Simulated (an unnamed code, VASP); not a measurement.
MgSn4N: VASP beside the unnamed code

```xyz
6
Lattice="0.0000 4.1342 4.1342 4.1342 0.0000 4.1342 4.1342 4.1342 0.0000" Properties=species:S:1:pos:R:3 pbc="T T T"
Mg    6.2013    6.2013    6.2013
Sn    5.1538    5.1538    3.1146
Sn    3.1146    5.1538    5.1538
Sn    5.1538    3.1146    5.1538
Sn    3.1146    3.1146    3.1146
N     0.0000    0.0000    0.0000
```

Alike in both runs: task relaxation of cell and atoms; functional PBE; k mesh 4 × 4 × 4; occupations gaussian, width 0.1 eV; no spin polarisation.

|  | VASP | unnamed code |
| --- | --- | --- |
| version | VASP 6.6.1 | unnamed code |
| potentials or method | VASP PAW PBE potentials, release 64 (Mg, Sn_d, N) | scalar-relativistic, plane waves, PAW |
| plane-wave cutoff (eV) | 600 | 420 |
| valence electrons in the cell | 63 | 71 |

The unnamed code gave:

| Quantity | Value |
| --- | --- |
| gap on the k mesh at the Fermi level, each at its own relaxed structure (eV) | none |
| relaxed volume (Å³/atom) | 25.75 |
| relaxed length of the cell vector where the two differ most in proportion (Å) | 6.023 |

Question: What did VASP give for the same quantities?

Answer: gap on the k mesh at the Fermi level, each at its own relaxed structure (eV): none; relaxed volume (Å³/atom): 25.90; relaxed length of the cell vector where the two differ most in proportion (Å): 6.034.

A gap of «none» marks a metal or a gap that the smearing closes. VASP's potentials hold 63 valence electrons a cell and the unnamed code's 71, so a difference there can come from the potentials and not from the codes.

Cost of the runs:

- unnamed code: 37 s of wall time on 1 thread of an Intel Xeon at 2.5 GHz (Skylake/Cascade Lake), started by `dft run input.yaml --threads 1 --pin off --max-ram 2560MiB --backend cpu --events-out ev --progress --plain --runs-dir out`.

Each time is that of a single run on a host shared with other jobs, which can slow it. The unnamed code's time covers its whole relaxation, of 5 steps. The unnamed code was a development build. These times show the scale of the cost.
